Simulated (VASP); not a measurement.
A run of VASP 6.6.1:

INCAR

```
  PREC = Accurate
  ENCUT = 500
  EDIFF = 1E-7
  ISMEAR = -1
  SIGMA = 0.08
  LREAL = False
  LASPH = True
  NELM = 120
  ALGO = Normal
  ISIF = 3
  LWAVE = False
  LCHARG = False
  IBRION = 2
  NSW = 60
  EDIFFG = -0.005
  GGA_COMPAT = False
  NELMIN = 4
```

KPOINTS

```
regular mesh
0
Gamma
  14 14 14
```

The input POSCAR:

```
Sn
1.0
   -1.9129311828      1.9129311828      1.9129311828
    1.9129311828     -1.9129311828      1.9129311828
    1.9129311828      1.9129311828     -1.9129311828
Sn
1
Direct
    0.0000000000      0.0000000000      0.0000000000
```

Potentials or basis: VASP PAW LDA potentials, release 64 (Sn_d).

Run with:

```bash
$ cat potpaw_LDA.64/Sn_d/POTCAR > POTCAR
$ mpirun -np 1 vasp_std > vasp.out
```

Hardware: 1 thread of Intel Xeon 8481C, on a shared host.

Problem. How long does it take, and how much memory?

Solution. It took 27 s on 1 thread of Intel Xeon 8481C, with other jobs on the host, peak memory 0.15 GiB. Counts: scf iterations 26, k points 104, ion steps 3.
